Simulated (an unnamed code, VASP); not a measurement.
GaN: VASP beside the unnamed code

INCAR

```
PREC = Accurate
ENCUT = 600
EDIFF = 1E-6
ISMEAR = 0
SIGMA = 0.01
LREAL = False
LASPH = True
NELM = 120
ALGO = Normal
ISIF = 2
LWAVE = False
LCHARG = False
GGA = PE
NBANDS = 26
GGA_COMPAT = False
```

Contents of KPOINTS:

```
regular mesh
0
Gamma
  6 6 4
```

POSCAR

```
GaN
1.0
    3.2575913871      0.0000000000      0.0000000000
   -1.6287956935      2.8211571176      0.0000000000
    0.0000000000      0.0000000000      5.2920494043
Ga N
2 2
Direct
    0.3333333333      0.6666666667      0.0000000000
    0.6666666667      0.3333333333      0.5000000000
    0.3333333333      0.6666666667      0.3750000000
    0.6666666667      0.3333333333      0.8750000000
```

Input for the unnamed code:

```yaml
crystal:
  lattice:
    - [3.2575913870840436, 0.0, 0.0]
    - [-1.6287956935420218, 2.8211571175991694, 0.0]
    - [0.0, 0.0, 5.292049404300682]
  atoms:
    - { symbol: Ga, position: [0.3333333333333333, 0.6666666666666666, 0.0] }
    - { symbol: Ga, position: [0.6666666666666666, 0.3333333333333333, 0.5] }
    - { symbol: "N", position: [0.3333333333333333, 0.6666666666666666, 0.375] }
    - { symbol: "N", position: [0.6666666666666666, 0.3333333333333333, 0.875] }
basis:
  ecutwfc: 500.0
kpoints:
  mp_grid:
    grid: [6, 6, 4]
hamiltonian:
  xc: pbe
scf:
  occupations:
    method: fixed
output:
  stress: true
```

Alike in both runs: task single point; functional PBE; k mesh 6 × 6 × 4; no spin polarisation.

|  | VASP | unnamed code |
| --- | --- | --- |
| version | VASP 6.6.1 | unnamed code |
| potentials or method | VASP PAW PBE potentials, release 64 (Ga_d, N), cutoff 600 eV | plane waves, PAW |
| occupations | gaussian, width 0.01 eV | fixed |
| valence electrons in the cell | 36 | 36 |

|  | VASP | unnamed code | unnamed code less VASP |
| --- | --- | --- | --- |
| pressure (GPa) | -5.4 | -5.4 | 0.00 |
| traceless stress, the component that is largest in VASP (GPa) | 1.02 | 1.01 | -0.011 |

How long it took:

|  | VASP | unnamed code |
| --- | --- | --- |
| wall time | not given | 1.9 s |
| run on | 1 core | 1 thread |
| processor | Intel Xeon 8259CL | Arm Neoverse V2 |
| launch command | `mpirun -np 1 vasp_std > vasp.out` | not recorded |

Each time is that of a single run on a host shared with other jobs, which can slow it. A run may also have computed things that aren't shown. The unnamed code was a development build.
